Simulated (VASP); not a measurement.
Write the native input for VASP 6.6.1 that does the following.

| Item | Value |
| --- | --- |
| Task | single point |
| Functional | PBE |
| Potentials or basis | VASP PAW PBE potentials, release 64 (Pd, Pt) |
| Cutoff | 400 eV |
| k mesh | 6 × 6 × 1 |
| Occupations | gaussian, width 0.1 eV |
| Spin | no spin polarisation |
| Dipole correction | yes |
| Further INCAR settings | ALGO = Normal; EDIFF = 1e-06; NBANDS = 22; NELMDL = -8 |

The structure of PdPt2 lies in POSCAR:

```
PdPt2
1.0
    2.6938348443      0.0000000000      0.0000000000
    0.0000000000      2.6938348443      0.0000000000
    0.0000000000      0.0000000000     30.5180636800
Pd Pt
1 2
Direct
    0.5000000000      0.5000000000      0.2949073078
    0.0000000000      0.0000000000      0.3609505928
    0.0000000000      0.0000000000      0.2288640228
```

The cell was generated, and may not be a known phase.

These files were run (other wordings do the same):

INCAR

```
PREC = Accurate
ENCUT = 400
EDIFF = 1E-6
ISMEAR = 0
SIGMA = 0.1
LREAL = False
LASPH = True
NELM = 120
ALGO = Normal
ISIF = 2
LWAVE = False
LCHARG = False
LDIPOL = True
IDIPOL = 3
DIPOL = 0.5 0.5 0.295
GGA = PE
NBANDS = 22
GGA_COMPAT = False
NELMDL = -8
```

KPOINTS

```
Automatic mesh
0
Gamma
  6 6 1
```

Potentials or basis: VASP PAW PBE potentials, release 64 (Pd, Pt).

Launch:

```sh
$ cat potpaw_PBE.64/Pd/POTCAR potpaw_PBE.64/Pt/POTCAR > POTCAR
$ mpirun -np 1 vasp_std > vasp.out
```

Results of the run:

The largest force is 0.007 eV/Å and the band gap on the k mesh is zero (bands 15 and 16 overlap by 1.75 eV).

Caveat: the k points lie up to 0.39 Å⁻¹ apart, too coarse for converged energies and pressures of a metal; spin-orbit coupling is left out, which moves the levels of the heavy elements.

Wall time 65 s on 1 thread of Intel Xeon 8481C, on a shared host, peak memory 0.25 GiB.
